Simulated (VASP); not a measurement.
**MoS2: single point with PBEsol+D4**

The system is MoS2, a slab with vacuum.

```
CELL_PARAMETERS angstrom
3.19868 0.00000 0.00000
-1.59934 2.77014 0.00000
0.00000 0.00000 25.92000
ATOMIC_POSITIONS crystal
S 0.66667 0.33333 0.30037
S 0.66667 0.33333 0.41881
Mo 0.33333 0.66667 0.35965
```

```yaml
Program: VASP 6.6.1
Task: single point
Functional: PBEsol
Dispersion: D4
Potentials_or_basis: VASP PAW PBE potentials, release 64 (S, Mo_sv)
Cutoff: 400 eV
k_mesh: 12 × 12 × 1
Occupations: gaussian, width 0.04 eV
Spin: no spin polarisation
Dipole_correction: yes
Further_INCAR_settings: ALGO = Normal; EDIFF = 1e-06; NBANDS = 20; NELMDL = -8
```

```yaml
Largest_force: 0.050 eV/Å
Band_gap_on_the_k_mesh: 1.41 eV (least direct gap 1.59 eV)
Dispersion_energy_per_atom: -0.164 eV
```

Forces in eV/Å, atoms in the order of the input:
```
S    0.000  0.000 -0.004
S    0.000  0.000  0.050
Mo   0.000  0.000 -0.046
```

Levels at points of the mesh, in eV from the valence-band top:
```
           k point  band 11  band 12  band 13  band 14  band 15  band 16
(0.00, 0.00, 0.00)    -1.75    -1.75     0.00     2.62     2.62     2.95
(0.50, 0.00, 0.00)    -1.89    -1.20    -0.76     2.05     2.59     3.78
```

Run time: 83 s on 1 thread of Intel(R) Xeon(R) Processor (Emerald Rapids), with other jobs on the host, peak memory 0.3 GiB.

Caveat: the PAW data sets were made with another functional, which shifts forces and pressure a little.
